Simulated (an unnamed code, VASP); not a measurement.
**Two plane-wave programs on ZrS**

Contents of INCAR:

```
SYSTEM = ZrS
  ALGO = Normal
  EDIFF = 1E-6
  ENCUT = 520
  GGA = PS
  ISIF = 2
  ISMEAR = 0
  LASPH = .True.
  LCHARG = .False.
  LREAL = .False.
  LWAVE = .False.
  NBANDS = 16
  NELM = 80
  PREC = Accurate
  SIGMA = 0.15
```

File KPOINTS:

```
k-points
0
Gamma
  20 20 20
  0 0 0
```

File POSCAR:

```
ZrS
1.0
    0.0000000000      2.6218214802      2.6218214802
    2.6218214802      0.0000000000      2.6218214802
    2.6218214802      2.6218214802      0.0000000000
Zr S
1 1
Direct
    0.0000000000      0.0000000000      0.0000000000
    0.5000000000      0.5000000000      0.5000000000
```

Input for the unnamed code:

```yaml
crystal:
  lattice:
    - [0.0, 2.6218214802, 2.6218214802]
    - [2.6218214802, 0.0, 2.6218214802]
    - [2.6218214802, 2.6218214802, 0.0]
  atoms:
    - { symbol: Zr, position: [0.0, 0.0, 0.0] }
    - { symbol: S, position: [0.5, 0.5, 0.5] }
basis:
  ecutwfc: 420
kpoints:
  mp_grid: { grid: [20, 20, 20] }
hamiltonian:
  xc: pbesol
scf:
  occupations: { method: gaussian, width: 0.15 }
output:
  forces: true
  stress: true
  eigenvalues: true
```

Change from the starting cell: strain +0.015 along x and y, +0.015 along z, atoms carried along.

Alike in both runs: task single point; functional PBEsol; k mesh 20 × 20 × 20; occupations gaussian, width 0.15 eV; no spin polarisation.

|  | VASP | unnamed code |
| --- | --- | --- |
| version | VASP 6.6.1 | unnamed code |
| potentials or method | VASP PAW PBE potentials, release 64 (Zr_sv, S) | scalar-relativistic, plane waves, PAW |
| plane-wave cutoff (eV) | 520 | 420 |
| valence electrons in the cell | 18 | 18 |

```csv
,VASP,unnamed code,unnamed code less VASP
gap on the k mesh at the Fermi level (eV),none,none,-
pressure (GPa),-5.8,-6.0,-0.20
```

VASP's potentials were made for PBE, not for PBEsol. A gap of «none» marks a metal or a gap that the smearing closes.

Run times:

- unnamed code: 4.6 s of wall time on 2 threads of an Intel Xeon at 2.7 GHz, started by `dft run input.yaml --threads 2 --pin off --max-ram 5120MiB --backend cpu --events-out ev --progress --plain --runs-dir out`.

Each run was timed once on a host shared with other jobs, which can slow it. A time includes anything else that the run computed. The unnamed code was a development build. These times show the scale of the cost.
